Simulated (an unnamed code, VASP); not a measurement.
## SiSb: VASP beside the unnamed code

```
CELL_PARAMETERS angstrom
0.00000 3.08497 3.08497
3.08497 0.00000 3.08497
3.08497 3.08497 0.00000
ATOMIC_POSITIONS crystal
Si 0.00000 0.00000 0.00000
Sb 0.25000 0.25000 0.25000
```

Alike in both runs: functional PBE; k mesh 5 × 5 × 5; no spin polarisation.

The unnamed code relaxed the structure, and its values are those at the end. VASP's run is a single point on that final structure, the one shown.

|  | VASP | unnamed code |
| --- | --- | --- |
| version | VASP 6.6.1 | unnamed code |
| potentials or method | VASP PAW PBE potentials, release 64 (Si, Sb), cutoff 500 eV | PAW plane waves |
| occupations | methfessel-paxton of order 1, width 0.0527 eV | cold, width 0.0527 eV |
| valence electrons in the cell | 9 | 19 |

VASP gave:

| Property | Result |
| --- | --- |
| gap on the k mesh at the Fermi level (eV) | none |
| pressure (GPa) | 0.2 |

Question: Which values does the unnamed code return?

Answer: gap on the k mesh at the Fermi level (eV): none; pressure (GPa): 0.0.

A gap of «none» marks a metal or a gap that the smearing closes. VASP's potentials hold 9 valence electrons a cell and the unnamed code's 19, so a difference there can come from the potentials and not from the codes.

Neither program's run includes spin-orbit coupling.

Cost of the runs:

- unnamed code: 5.1 s of wall time on 1 thread of an Arm Neoverse V2, started by `dft run input.yaml --threads 1 --pin off --max-ram 2560MiB --backend cpu --events-out ev --progress --plain --runs-dir out`.

Each run was timed once on a host shared with other jobs, which can slow it. The unnamed code's time covers its whole relaxation, of 4 steps. The unnamed code was a development build. These times show the scale of the cost.
